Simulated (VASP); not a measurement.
# LiH17O9 in VASP: further runs

Runs on LiH17O9. Level: PBE. Tasks: single point.

Everything below comes from runs of VASP 6.6.1. Logs are shortened: lines on timing, memory, paths and dates and some standing lists are left out, and cuts for length are marked.

### Step 1. The cell of the first run

The cell holds a disordered packing, 27 atoms: a = 6.785 Å, b = 6.785 Å, c = 6.785 Å, α = 90.00°, β = 90.00°, γ = 90.00°.

### Step 2. Single point, PBE

The input, INCAR:

```
PREC = Accurate
ENCUT = 650
EDIFF = 1E-6
ISMEAR = -1
SIGMA = 0.02
LREAL = False
LASPH = True
NELM = 120
ALGO = Normal
ISIF = 2
LWAVE = False
LCHARG = False
GGA = PE
NBANDS = 56
GGA_COMPAT = False
```

The input, KPOINTS:

```
Automatic mesh
0
Gamma
  1 1 1
```

The input, POSCAR:

```
LiH17O9
1.0
    6.7853200000      0.0000000000      0.0000000000
    0.0000000000      6.7853200000      0.0000000000
    0.0000000000      0.0000000000      6.7853200000
O H Li
9 17 1
Direct
    0.9638749536      0.5064462693      0.6578908585
    0.4716358256      0.4650038613      0.4182411441
    0.2109112024      1.0293250724      0.5230261800
    0.4500745728      0.8188265255      0.8497020037
    0.6967983824      0.2222150171      0.6702263121
    0.0453921112      0.1528446706      0.9111434685
    0.6970636610      0.8614479494      0.4590793065
    0.0523777803      0.6166105652      0.0456279144
    1.0509305383      0.2887262502      0.2681229478
    0.9362565067      0.6113934199      0.5713953063
    1.0300766950      0.5611673436      0.7837360655
    0.5098212022      0.3715815908      0.5266516539
    0.3406324241      0.4277911727      0.3656422984
    0.1188890133      0.9336184587      0.5686246190
    0.1891141464      1.0646365978      0.3858771583
    0.5865751357      0.7896753580      0.8892579864
    0.4669344998      0.8770993851      0.7210271586
    0.7818938532      0.3314213626      0.7122434904
    0.6580677109      0.1279821733      0.7715922020
    0.1789156591      0.1319318765      0.8736655014
    0.0714336244      0.1873898357      1.0607605831
    0.5963462298      0.7647096968      0.4378717584
    0.6917580895      1.0009844783      0.4185948489
    0.1369132185      0.7310782690      0.0904305176
    0.0451268326      0.5166300189      0.1568680622
    0.9048652090      0.2941791986      0.2888294141
    0.0936580736      0.2770392553      0.5563628539
```

Potentials or basis: VASP PAW PBE potentials, release 64 (O, H, Li_sv).

Started as:

```bash
> cat potpaw_PBE.64/O/POTCAR potpaw_PBE.64/H/POTCAR potpaw_PBE.64/Li_sv/POTCAR > POTCAR
> mpirun -np 1 vasp_gam > vasp.out
```

OUTCAR:

```text
PREC = Accurate
   ENCUT = 650
   EDIFF = 1E-6
   ISMEAR = -1
   LREAL = False
   LASPH = True
   NELM = 120
   ISIF = 2
   GGA = PE

 ion  position               nearest neighbor table
   1  0.964  0.506  0.658-  10 0.94  11 1.03  27 1.92
   2  0.472  0.465  0.418-  13 0.99  12 1.01
   3  0.211  0.029  0.523-  14 0.95  15 0.97  27 1.87
   4  0.450  0.819  0.850-  17 0.97  16 0.98
   5  0.697  0.222  0.670-  19 0.98  18 0.98
   6  0.045  0.153  0.911-  20 0.95  21 1.06
   7  0.697  0.861  0.459-  22 0.96  23 0.99
   8  0.052  0.617  0.046-  24 1.01  25 1.02
   9  0.051  0.289  0.268-  26 1.00  27 1.98
  10  0.936  0.611  0.571-   1 0.94
  11  0.030  0.561  0.784-   1 1.03
  12  0.510  0.372  0.527-   2 1.01
  13  0.341  0.428  0.366-   2 0.99
  14  0.119  0.934  0.569-   3 0.95
  15  0.189  0.065  0.386-   3 0.97
[... 9 lines left out ...]
  25  0.045  0.517  0.157-   8 1.02
  26  0.905  0.294  0.289-   9 1.00
  27  0.094  0.277  0.556-   3 1.87   1 1.92   9 1.98

  LATTYP: Found a simple cubic cell.
 ALAT       =     6.7853200000

  Lattice vectors:

 A1 = (   6.7853200000,   0.0000000000,   0.0000000000)
 A2 = (   0.0000000000,   6.7853200000,   0.0000000000)
 A3 = (   0.0000000000,   0.0000000000,   6.7853200000)

Analysis of symmetry for initial positions (statically):
=====================================================================
 Subroutine PRICEL returns:
 Original cell was already a primitive cell.

 Routine SETGRP: Setting up the symmetry group for a
 simple cubic supercell.

 Subroutine GETGRP returns: Found  1 space group operations
 (whereof  1 operations were pure point group operations)
 out of a pool of 48 trial point group operations.

The static configuration has the point symmetry C_1 .

Analysis of symmetry for dynamics (positions and initial velocities):
=====================================================================
 Subroutine PRICEL returns:
 Original cell was already a primitive cell.

 Routine SETGRP: Setting up the symmetry group for a
 simple cubic supercell.

 Subroutine GETGRP returns: Found  1 space group operations
 (whereof  1 operations were pure point group operations)
 out of a pool of 48 trial point group operations.

The dynamic configuration has the point symmetry C_1 .

 Subroutine INISYM returns: Found  1 space group operations
 (whereof  1 operations are pure point group operations),
 and found     1 'primitive' translations

[... 125 lines left out ...]
   NFREE  =      0    steps in history (QN), initial steepest desc. (CG)
   ISIF   =      2    stress and relaxation
   ISYM   =      2    0-nonsym 1-usesym 2-fastsym
   POTIM  = 0.5000    time-step for ionic-motion
   TEBEG  =    0.0;   TEEND  =   0.0 temperature during run
   PSTRESS=    0.0 pullay stress
   NELECT =      74.0000    total number of electrons
   NUPDOWN=      -1.0000    fix difference up-down
   EMIN   =  10.00;   EMAX   =-10.00  energy-range for DOS
   EFERMI =   0.00;   METHOD = LEGACY
   ISMEAR =    -1;   SIGMA  =   0.02  broadening in eV -4-tet -1-fermi 0-gaus
   EFERMI_NEDOS =   21; number of points for ismear=-14 and -15
   IALGO  =     38    algorithm
   IMIX   =      4    mixing-type and parameters
     AMIX     =   0.40;   BMIX     =  1.00
     AMIX_MAG =   1.60;   BMIX_MAG =  1.00
  volume/ion in A,a.u.               =      11.57        78.08
  Fermi-wavevector in a.u.,A,eV,Ry     =   1.012935  1.914170 13.960095  1.026038
  Thomas-Fermi vector in A             =   2.146074
   LORBIT       =      0    0 simple, 1 ext, 2 COOP (PROOUT), +10 PAW based schemes
   GGA     = PE    functional components
   LHFCALC =     F    Hartree Fock is set to
   AEXX    =    0.0000 exact exchange contribution
   IVDW    =     0    specifies the selected vdW correction
   LEPSILON=     F    determine dielectric tensor
   LRPA    =     F    only Hartree local field effects (RPA)
 non-spin polarized calculation
  energy-cutoff  :      650.00
  volume of cell :      312.40
 maximum number of plane-waves:      5877
   NGX = 29   NGY = 29   NGZ = 29

 number of electron      73.9999988 magnetization

 Free energy of the ion-electron system (eV)
  ---------------------------------------------------
  ext. energy  EPLUGINS =         0.00000000
  ---------------------------------------------------
  free energy    TOTEN  =      -129.98665103 eV

  energy without entropy =     -129.98665103  energy(sigma->0) =     -129.98665103

 E-fermi :  -2.7942     XC(G=0):  -6.3712

 val. band max:       -3.4051437997   @ k =   0.0000   0.0000   0.0000
 cond. band min:       0.3752598006   @ k =   0.0000   0.0000   0.0000
 fundamental gap:      3.7804036004
 Fermi energy:        -2.7942212511

 k-point     1 :       0.0000    0.0000    0.0000
  band No.  band energies     occupation
      1     -46.5708      2.00000
      2     -23.4632      2.00000
      3     -23.0882      2.00000
      4     -22.3819      2.00000
      5     -22.2507      2.00000
      6     -22.0084      2.00000
[... 41 lines left out ...]
     48       5.9384      0.00000
     49       6.1373      0.00000
 [bands above 49 left out]

------------------------ aborting loop because EDIFF is reached ----------------------------------------

  FORCE on cell =-STRESS in cart. coord.  units (eV):
  Direction    XX          YY          ZZ          XY          YZ          ZX
  --------------------------------------------------------------------------------------
  -------------------------------------------------------------------------------------
  Total       -2.1103153     -0.7109948     -1.2199935     -1.3578797     -0.0838119     -1.0484126
  in kB      -10.8229819     -3.6464144     -6.2568695     -6.9640337     -0.4298386     -5.3768981
  external PRESSURE =      -6.9087552 kB  Pullay stress =       0.0000000 kB

 VOLUME and BASIS-vectors are now :
 -----------------------------------------------------------------------------
  energy-cutoff  :      650.00
  volume of cell :      312.40
      direct lattice vectors                 reciprocal lattice vectors
     6.785320000  0.000000000  0.000000000     0.147376984  0.000000000  0.000000000
     0.000000000  6.785320000  0.000000000     0.000000000  0.147376984  0.000000000
     0.000000000  0.000000000  6.785320000     0.000000000  0.000000000  0.147376984

 POSITION                                       TOTAL-FORCE (eV/Angst)
 -----------------------------------------------------------------------------------
      6.54020      3.43640      4.46400         1.378311     -0.647294      2.146135
      3.20020      3.15520      2.83790        -0.418706     -0.281075      0.298990
      1.43110      0.19898      3.54890         1.455260      0.374654      0.624456
      3.05390      5.55600      5.76550         0.557024      0.039676      0.696160
      4.72800      1.50780      4.54770        -0.905775     -0.151506     -0.934665
      0.30800      1.03710      6.18240        -0.074087      0.174801      1.216312
[... 19 lines left out ...]
      6.13980      1.99610      1.95980         1.122557     -0.164411     -0.345101
      0.63550      1.87980      3.77510        -0.470991      0.374796      0.190785
 -----------------------------------------------------------------------------------
    total drift:                               -0.000695      0.000947      0.000553

  FREE ENERGIE OF THE ION-ELECTRON SYSTEM (eV)
  ---------------------------------------------------
  free  energy   TOTEN  =      -129.9866510307 eV

  energy  without entropy=     -129.9866510307  energy(sigma->0) =     -129.98665103
```

OSZICAR:

```text
N       E                     dE             d eps       ncg     rms          rms(c)
DAV:   1     0.678483583162E+03    0.67848E+03   -0.43917E+04   112   0.145E+03
DAV:   2    -0.681777379012E+02   -0.74666E+03   -0.70743E+03   136   0.322E+02
DAV:   3    -0.141572372369E+03   -0.73395E+02   -0.72918E+02   136   0.108E+02
DAV:   4    -0.145042313548E+03   -0.34699E+01   -0.34582E+01   200   0.174E+01
DAV:   5    -0.145198396258E+03   -0.15608E+00   -0.15602E+00   144   0.279E+00    0.229E+01
DAV:   6    -0.130561803810E+03    0.14637E+02   -0.48695E+01   136   0.278E+01    0.863E+00
DAV:   7    -0.130238199906E+03    0.32360E+00   -0.19219E+00   128   0.520E+00    0.552E+00
DAV:   8    -0.129987995586E+03    0.25020E+00   -0.59559E-01   136   0.387E+00    0.882E-01
DAV:   9    -0.129978943205E+03    0.90524E-02   -0.78380E-02   144   0.120E+00    0.376E-01
DAV:  10    -0.129984859343E+03   -0.59161E-02   -0.81698E-03   128   0.411E-01    0.171E-01
DAV:  11    -0.129986625702E+03   -0.17664E-02   -0.21196E-03   128   0.297E-01    0.575E-02
DAV:  12    -0.129986685726E+03   -0.60025E-04   -0.89157E-04   152   0.152E-01    0.403E-02
DAV:  13    -0.129986670423E+03    0.15303E-04   -0.17620E-04   128   0.710E-02    0.168E-02
DAV:  14    -0.129986650073E+03    0.20350E-04   -0.31504E-05   136   0.386E-02    0.975E-03
DAV:  15    -0.129986650859E+03   -0.78595E-06   -0.22867E-05   144   0.236E-02    0.634E-03
DAV:  16    -0.129986651031E+03   -0.17150E-06   -0.33988E-06   128   0.105E-02
   1 F= -.12998665E+03 E0= -.12998665E+03  d E =-.683661E-13
```

stdout:

```text
POSCAR found type information on POSCAR O H Li
 POSCAR found :  3 types and      27 ions
 scaLAPACK will be used
 -----------------------------------------------------------------------------
|                                                                             |
|                                                                             |
|     You have a (more or less) 'large supercell' and for larger cells it     |
|     might be more efficient to use real-space projection operators.         |
|     Therefore, try LREAL= Auto in the INCAR file.                           |
|     Mind: For very accurate calculation, you might also keep the            |
|     reciprocal projection scheme (i.e. LREAL=.FALSE.).                      |
|                                                                             |
 -----------------------------------------------------------------------------

 LDA part: xc-table for (Slater+PW92), standard interpolation
 POSCAR, INCAR and KPOINTS ok, starting setup
 FFT: planning ... GRIDC
 FFT: planning ... GRID_SOFT
 FFT: planning ... GRID
 WAVECAR not read
 entering main loop
```

It took 54 s on 1 thread of Intel Xeon 8481C, shared host; peak memory 0.41 GiB.

Results:

```
Free energy   : -129.9867 eV
Pressure      : -0.7 GPa
Largest force : 2.631 eV/Å
```

Forces on the atoms (eV/Å):
```
O    1.378 -0.647  2.146
O   -0.419 -0.281  0.299
O    1.455  0.375  0.624
O    0.557  0.040  0.696
O   -0.906 -0.152 -0.935
O   -0.074  0.175  1.216
O    1.994  0.521  0.796
O    0.809  1.362  0.620
O   -0.843  0.198  0.842
H   -0.577  1.454 -0.978
H   -0.881 -0.431 -0.576
H   -0.121  0.335 -0.639
H    0.665  0.065  0.178
H   -0.759 -0.686 -0.026
H   -0.626 -0.166 -0.687
H   -0.485 -0.082 -0.024
H   -0.036  0.077 -0.651
H    0.067 -0.182  0.611
H    0.562  0.534  0.150
H    1.172 -0.501 -0.583
H   -1.031  0.314 -0.871
H   -1.006  0.090 -0.821
H   -0.919 -1.170  0.099
H   -0.986 -1.465 -0.640
H    0.355  0.013 -0.693
H    1.123 -0.164 -0.345
Li  -0.471  0.375  0.191
```

Stress tensor (GPa, compression positive):
```
-1.08 -0.70 -0.54
-0.70 -0.36 -0.04
-0.54 -0.04 -0.63
```

Caveat: the k points lie up to 0.93 Å⁻¹ apart, too coarse for converged energies, forces and pressures.

### Step 3. Single point, PBE

The input, INCAR:

```
SYSTEM = LiH17O9
PREC = Accurate ; ENCUT = 650
EDIFF = 1E-6 ; ISMEAR = -1
SIGMA = 0.02 ; LREAL = .FALSE.
LASPH = .TRUE. ; NELM = 120
ALGO = Normal ; ISIF = 2
LWAVE = .FALSE. ; LCHARG = .FALSE.
GGA = PE ; NBANDS = 56
GGA_COMPAT = .FALSE.
```

The input, KPOINTS:

```
regular mesh
0
G
  1 1 1
  0 0 0
```

The input, POSCAR:

```
LiH17O9
1.0
    6.7853200000      0.0000000000      0.0000000000
    0.0000000000      6.7853200000      0.0000000000
    0.0000000000      0.0000000000      6.7853200000
O H Li
9 17 1
Direct
    0.9490046158      0.5559649361      0.6515978613
    0.5086127110      0.5082884816      0.3232566777
    0.1954513568      0.9485624849      0.5048103848
    0.4330967441      0.8165863953      0.8232773104
    0.5869730536      0.2450437120      0.6241562668
    0.1008058574      0.1527562444      0.8574540331
    0.7537890623      0.8192686565      0.4308124009
    0.1394923158      0.5576155583      0.0384211798
    0.9676330667      0.3016512117      0.2314850294
    0.8552433784      0.6324830664      0.5672245377
    0.9508320905      0.6279143799      0.7881868504
    0.5392229106      0.3887362718      0.3939976302
    0.4411140521      0.4921064887      0.2013316984
    0.0840785696      0.9245400364      0.5934576409
    0.2113238580      0.8296145208      0.4101059346
    0.3286506753      0.7915175703      0.9246874134
    0.3499908626      0.8557297224      0.7108728844
    0.6771382927      0.3216060554      0.7000554137
    0.6112313052      0.1081010181      0.6503893700
    0.2275353263      0.0898999605      0.8527969204
    0.0634605295      0.2029675830      0.9896954012
    0.6383191950      0.7363101519      0.3788030631
    0.7953346342      0.8749182058      0.3071483733
    0.1279674356      0.5066525971     -0.0956476629
    0.0889420101      0.4475691640      0.1271126491
    0.8453985958      0.3678824285      0.2184421663
    0.0959571546      0.2777171895      0.4828070010
```

Potentials or basis: VASP PAW PBE potentials, release 64 (O, H, Li_sv).

Started as:

```bash
> cat potpaw_PBE.64/O/POTCAR potpaw_PBE.64/H/POTCAR potpaw_PBE.64/Li_sv/POTCAR > POTCAR
> mpirun -np 1 vasp_gam > vasp.out
```

Wall time 42 s (1 thread of Intel Xeon 8481C, shared host); peak memory 0.41 GiB.

Results (log left out):

| Quantity | Value |
| --- | --- |
| Free energy | -130.0663 eV |
| Pressure | -0.9 GPa |
| Largest force | 2.579 eV/Å |

Forces in eV/Å, atoms in the order of the input:
```
O   -0.129  0.884  2.001
O    0.388  1.603  0.571
O    0.456 -1.239 -1.262
O   -1.074  0.237  0.819
O   -1.022  0.207 -0.830
O   -0.911  0.241 -1.020
O   -1.842 -0.897 -0.511
O    0.923  1.330 -0.837
O    1.660 -1.084  0.536
H    0.528  0.183  0.160
H   -0.308 -1.166 -2.279
H    0.021 -0.905  0.352
H   -0.676 -0.492 -0.936
H   -0.088 -0.402 -0.405
H   -0.654  1.841  1.617
H    0.884 -0.317 -0.426
H    0.370 -0.093 -0.332
H    0.800  0.463  0.570
H    0.244 -0.648  0.123
H    0.685 -0.018  0.632
H    0.047 -0.348  0.364
H    0.918  0.240  0.863
H    0.712  0.567 -0.402
H    0.470 -0.296  0.336
H   -0.825 -0.402  0.417
H   -1.110  0.490 -0.046
Li  -0.464  0.022 -0.076
```

Stress tensor (GPa, compression positive):
```
 0.05  0.53  0.47
 0.53 -0.36 -2.35
 0.47 -2.35 -2.37
```

Levels at points of the mesh, in eV from the Fermi level:
| k point | band 35 | band 36 | band 37 | band 38 | band 39 | band 40 |
| --- | --- | --- | --- | --- | --- | --- |
| (0.00, 0.00, 0.00) | -1.52 | -0.90 | -0.49 | 2.76 | 5.54 | 5.81 |

Caveat: the k points lie up to 0.93 Å⁻¹ apart, too coarse for converged energies, forces and pressures.
